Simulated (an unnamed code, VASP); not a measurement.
**Two plane-wave programs on TaAs**

The input INCAR:

```
SYSTEM = TaAs
  PREC = Accurate
  ENCUT = 500
  EDIFF = 1E-6
  ISMEAR = 0
  SIGMA = 0.05
  LREAL = .FALSE.
  LASPH = .TRUE.
  NELM = 120
  ALGO = Normal
  ISIF = 2
  LWAVE = .FALSE.
  LCHARG = .FALSE.
  GGA = PE
  NBANDS = 15
  GGA_COMPAT = .FALSE.
```

Contents of KPOINTS:

```
regular mesh
0
G
  12 12 12
  0 0 0
```

Contents of POSCAR:

```
TaAs
1.0
    0.0000000000      2.6503117984      2.6503117984
    2.6503117984      0.0000000000      2.6503117984
    2.6503117984      2.6503117984      0.0000000000
Ta As
1 1
Direct
    0.5000000000      0.5000000000      0.5000000000
    0.0000000000      0.0000000000      0.0000000000
```

Input for the unnamed code:

```yaml
crystal:
  lattice:
    - [0.0, 2.6503117984, 2.6503117984]
    - [2.6503117984, 0.0, 2.6503117984]
    - [2.6503117984, 2.6503117984, 0.0]
  atoms:
    - { symbol: Ta, position: [0.5, 0.5, 0.5] }
    - { symbol: As, position: [0.0, 0.0, 0.0] }
basis:
  ecutwfc: 420
  ecutrho_ratio: 4
kpoints:
  mp_grid: { grid: [12, 12, 12] }
hamiltonian:
  xc: pbe
scf:
  occupations: { method: gaussian, width: 0.05 }
output:
  forces: true
  stress: true
  eigenvalues: true
```

Alike in both runs: task single point; functional PBE; k mesh 12 × 12 × 12; occupations gaussian, width 0.05 eV; no spin polarisation.

|  | VASP | unnamed code |
| --- | --- | --- |
| version | VASP 6.6.1 | unnamed code |
| potentials or method | VASP PAW PBE potentials, release 64 (Ta_pv, As) | scalar-relativistic, plane waves, PAW |
| plane-wave cutoff (eV) | 500 | 420 |
| valence electrons in the cell | 16 | 28 |

|  | VASP | unnamed code | unnamed code less VASP |
| --- | --- | --- | --- |
| gap on the k mesh at the Fermi level (eV) | none | none | - |
| pressure (GPa) | -2.6 | -2.9 | -0.37 |

A gap of «none» marks a metal or a gap that the smearing closes. VASP's potentials hold 16 valence electrons a cell and the unnamed code's 28, so a difference there can come from the potentials and not from the codes.

Neither program's run includes spin-orbit coupling.

Time and hardware:

- unnamed code: 1.9 s of wall time on 2 threads of an Arm Neoverse V2, started by `dft run input.yaml --threads 2 --pin off --max-ram 2662MiB --backend cpu --events-out ev --progress --plain --runs-dir out`.

Each time is that of a single run on a shared host, so it is rough. A time includes anything else that the run computed. The unnamed code was a development build. These times show the scale of the cost.
